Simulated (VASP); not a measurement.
Input of a VASP 6.6.1 run:

INCAR

```
PREC = Accurate
ENCUT = 700
EDIFF = 1E-6
ISMEAR = 0
SIGMA = 0.2
LREAL = False
LASPH = True
NELM = 120
ALGO = Normal
ISIF = 2
LWAVE = False
LCHARG = False
GGA = PE
NBANDS = 44
GGA_COMPAT = False
```

File KPOINTS:

```
regular mesh
0
Gamma
  4 4 4
```

Contents of POSCAR:

```
Cd3O2
1.0
   -2.3581957365      2.3581957365      4.3350018735
    2.3581957365     -2.3581957365      4.3350018735
    2.3581957365      2.3581957365     -4.3350018735
Cd O
3 2
Direct
    0.7500000000      0.2500000000      0.5000000000
    0.2500000000      0.7500000000      0.5000000000
    0.5000000000      0.5000000000      0.0000000000
    0.5000000000      0.0000000000      0.5000000000
    0.0000000000      0.5000000000      0.5000000000
```

Potentials or basis: VASP PAW PBE potentials, release 64 (Cd_sv_GW, O).

Launch:

```console
$ cat potpaw_PBE.64/Cd_sv_GW/POTCAR potpaw_PBE.64/O/POTCAR > POTCAR
$ mpirun -np 1 vasp_std > vasp.out
```

Task: Predict the band gap on the k mesh.

Result: Zero (bands 36 and 37 overlap by 1.12 eV).

Task: Estimate the pressure.

Result: 0.0 GPa.

Stress tensor (GPa, compression positive):
```
-0.24  0.00  0.00
 0.00 -0.24  0.00
 0.00  0.00  0.47
```

Caveat: the k points lie up to 0.38 Å⁻¹ apart, too coarse for converged energies and pressures of a metal.

Timing: the PBE single point behind this (5 atoms in its input) took 4.7 min of wall time on one MPI rank of AMD EPYC 7R43 (Zen 3). The host was shared with other jobs.
